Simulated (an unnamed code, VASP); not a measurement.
**Ta4Ti: VASP beside the unnamed code**

INCAR

```
PREC = Accurate
ENCUT = 600
EDIFF = 1E-6
ISMEAR = 0
SIGMA = 0.1
LREAL = False
LASPH = True
NELM = 100
ALGO = Fast
ISIF = 3
LWAVE = False
LCHARG = False
GGA = PE
IBRION = 2
NSW = 90
EDIFFG = -0.04
```

File KPOINTS:

```
regular mesh
0
Gamma
  4 4 4
```

Contents of POSCAR:

```
Ta4Ti
1.0
    4.3548986200      0.0000000000      0.0000000000
    0.0000000000      4.3548986200      0.0000000000
    0.0000000000      0.0000000000      4.3548986200
Ti Ta
1 4
Direct
    0.5000000000      0.5000000000      0.5000000000
    0.0000000000      0.0000000000      0.0000000000
    0.5000000000      0.5000000000      0.0000000000
    0.5000000000      0.0000000000      0.5000000000
    0.0000000000      0.5000000000      0.5000000000
```

Input for the unnamed code:

```yaml
crystal:
  lattice:
    - [4.35489862, 0.0, 0.0]
    - [0.0, 4.35489862, 0.0]
    - [0.0, 0.0, 4.35489862]
  atoms:
    - { symbol: Ti, position: [0.5, 0.5, 0.5] }
    - { symbol: Ta, position: [0.0, 0.0, 0.0] }
    - { symbol: Ta, position: [0.5, 0.5, 0.0] }
    - { symbol: Ta, position: [0.5, 0.0, 0.5] }
    - { symbol: Ta, position: [0.0, 0.5, 0.5] }
basis:
  ecutwfc: 420
kpoints:
  mp_grid: { grid: [4, 4, 4] }
hamiltonian:
  xc: pbe
scf:
  occupations: { method: gaussian, width: 0.1 }
  lower_state_search: "off"
output:
  forces: true
  stress: true
  eigenvalues: true
relax:
  adjacent_minimum: "off"
  f_tol: 0.04
  max_steps: 70
  cell: { stress_tol: 0.4 }
```

Change from the starting cell: species swapped into the Ni4N type (Pm-3m, No. 221).

Alike in both runs: task relaxation of cell and atoms; functional PBE; k mesh 4 × 4 × 4; occupations gaussian, width 0.1 eV; no spin polarisation.

|  | VASP | unnamed code |
| --- | --- | --- |
| version | VASP 6.6.1 | unnamed code |
| potentials or method | VASP PAW PBE potentials, release 64 (Ti_sv, Ta_pv) | scalar-relativistic, plane waves, PAW |
| plane-wave cutoff (eV) | 600 | 420 |
| valence electrons in the cell | 56 | 64 |

```tsv
	VASP	unnamed code	unnamed code less VASP
gap on the k mesh at the Fermi level, each at its own relaxed structure (eV)	none	none	-
relaxed volume (Å³/atom)	20.24	20.26	+0.025
relaxed length of the cell vector where the two differ most in proportion (Å)	4.660	4.662	+0.0019
```

A gap of «none» marks a metal or a gap that the smearing closes. VASP's potentials hold 56 valence electrons a cell and the unnamed code's 64, so a difference there can come from the potentials and not from the codes.

The k mesh is coarse, so the values compare programs but aren't converged. Neither program's run includes spin-orbit coupling. Noted on VASP's run: the volume moved by over 15 %.

Time and hardware:

- unnamed code: 23 s of wall time on 1 thread of an AMD EPYC (Zen 3), started by `dft run input.yaml --threads 1 --pin off --max-ram 2560MiB --backend cpu --events-out ev --progress --plain --runs-dir out`.

Each run was timed once on a host shared with other jobs, which can slow it. The unnamed code's time covers its whole relaxation, of 5 steps. The unnamed code was a development build.
